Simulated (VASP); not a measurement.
Write the native input for VASP 6.6.1 that does the following.

| Property | Result |
| --- | --- |
| Task | relaxation of cell and atoms |
| Functional | PBE |
| Potentials or basis | VASP PAW PBE potentials, release 64 (Sc_sv, S) |
| Cutoff | 600 eV |
| k mesh | 8 × 8 × 8 |
| Occupations | gaussian, width 0.1 eV |
| Spin | no spin polarisation |
| Dipole correction | no |
| Further INCAR settings | ALGO = Normal; EDIFF = 1e-06; IBRION = 2; EDIFFG = -0.01; NSW = 100; ISIF = 3 |

The structure of ScS6 lies in POSCAR:

```
ScS6
1.0
    0.0000000000      4.3891435270      4.3891435270
    4.3891435270      0.0000000000      4.3891435270
    4.3891435270      4.3891435270      0.0000000000
Sc S
1 6
Direct
    0.0000000000      0.0000000000      0.0000000000
    0.7153330308      0.2846669692      0.2846669692
    0.2846669692      0.7153330308      0.7153330308
    0.2846669692      0.7153330308      0.2846669692
    0.7153330308      0.2846669692      0.7153330308
    0.2846669692      0.2846669692      0.7153330308
    0.7153330308      0.7153330308      0.2846669692
```

This cell differs from its parent crystal: atoms taken out.

The input as run:

INCAR

```
SYSTEM = ScS6
ALGO = Normal ; EDIFF = 1E-6
EDIFFG = -0.01 ; ENCUT = 600
GGA = PE ; IBRION = 2
ISIF = 3 ; ISMEAR = 0
LASPH = .TRUE. ; LCHARG = .FALSE.
LREAL = .FALSE. ; LWAVE = .FALSE.
NELM = 100 ; NSW = 100
PREC = Accurate ; SIGMA = 0.1
```

KPOINTS

```
k-points
0
G
  8 8 8
  0 0 0
```

Potentials or basis: VASP PAW PBE potentials, release 64 (Sc_sv, S).

Command:

```console
$ cat potpaw_PBE.64/Sc_sv/POTCAR potpaw_PBE.64/S/POTCAR > POTCAR
$ mpirun -np 1 vasp_std > vasp.out
```

It gave:

The relaxed volume is 24.09 Å³/atom and the relaxed cell is a = 6.201 Å, b = 6.201 Å, c = 6.201 Å, α = 60.00°, β = 60.00°, γ = 60.00°. The space group after relaxing (to 0.1 Å) is Fm-3m (No. 225), the energy gained by relaxing is 0.7 meV/atom and the ionic steps are 5. The pressure after relaxing is 0.0 GPa and the band gap on the k mesh is zero (an odd number of electrons rules out a gap without spin polarisation).

Caveat: the cell differs from its parent crystal (atoms taken out); an odd number of electrons without spin polarisation forces a metal; a magnetic or distorted state may lie lower.

Run time: 4.4 min on 1 thread of Intel(R) Xeon(R) 6975P-C (Granite Rapids), on a shared host, peak memory 0.45 GiB.
